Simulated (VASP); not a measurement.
Runs of VASP 6.6.1 on TiSi2. The structure is that of space group Immm (No. 71), or close to it. The cells are those of the table. 

```tsv
task	level	cell	k mesh	cutoff (eV)	smearing	gap on the mesh (eV)	pressure (GPa)	relaxed volume (Å³/atom)	largest force (eV/Å)
single point	PBEsol	a = 4.715 Å, angles 144.1, 138.0, 56.4°, 3 atoms	12 × 12 × 12	520	fermi-dirac 0.05 eV	none	2.4	-	0.04
single point	PBEsol	a = 4.779 Å, angles 144.1, 138.0, 56.4°, 3 atoms	7 × 7 × 7	520	fermi-dirac 0.03 eV	none	-3.3	-	0.03
relaxation of cell and atoms	RPBE	relaxed from a = 4.779 Å, angles 144.1, 138.0, 56.4°, 3 atoms	12 × 12 × 12	600	fermi-dirac 0.05 eV	none	0.1	14.41	-
relaxation of cell and atoms	BLYP	relaxed from a = 4.779 Å, angles 144.1, 138.0, 56.4°, 3 atoms	12 × 12 × 12	600	fermi-dirac 0.05 eV	none	0.0	(b)	-
relaxation of cell and atoms	revPBE	relaxed from a = 4.779 Å, angles 144.1, 138.0, 56.4°, 3 atoms	12 × 12 × 12	600	fermi-dirac 0.05 eV	none	0.0	14.36	-
single point	PBEsol	a = 4.811 Å, angles 144.1, 138.0, 56.4°, 3 atoms	12 × 12 × 12	520	fermi-dirac 0.05 eV	none	-6.0	-	0.08
single point	PBEsol	a = 4.747 Å, angles 144.1, 138.0, 56.4°, 3 atoms	12 × 12 × 12	520	fermi-dirac 0.05 eV	none	(a)	-	0.05
```

Alike in all rows: potentials or basis VASP PAW PBE potentials, release 64 (Ti_sv, Si); no spin polarisation.

Task: Estimate the missing entries.

Result: (a) -0.7; (b) 15.07.

Caveats: the PAW data sets were made with another functional, which shifts forces and pressure a little; the cell stands under tension (at least some runs).

A gap of «none» marks levels without a gap at the run's occupations.

Wall times with 3 atoms in the input: PBEsol single point (4 runs), 47 s to 3.8 min each; revPBE cell relaxation, 33 min; RPBE cell relaxation, 48 min; BLYP cell relaxation, 50 min. They ran on one MPI rank of AMD EPYC 9R45 (Zen 5) or Intel Xeon 8259CL. Launch command: `mpirun -np 1 vasp_std > vasp.out`. Each time covers all that its run computed. The hosts were shared, so the times are rough.
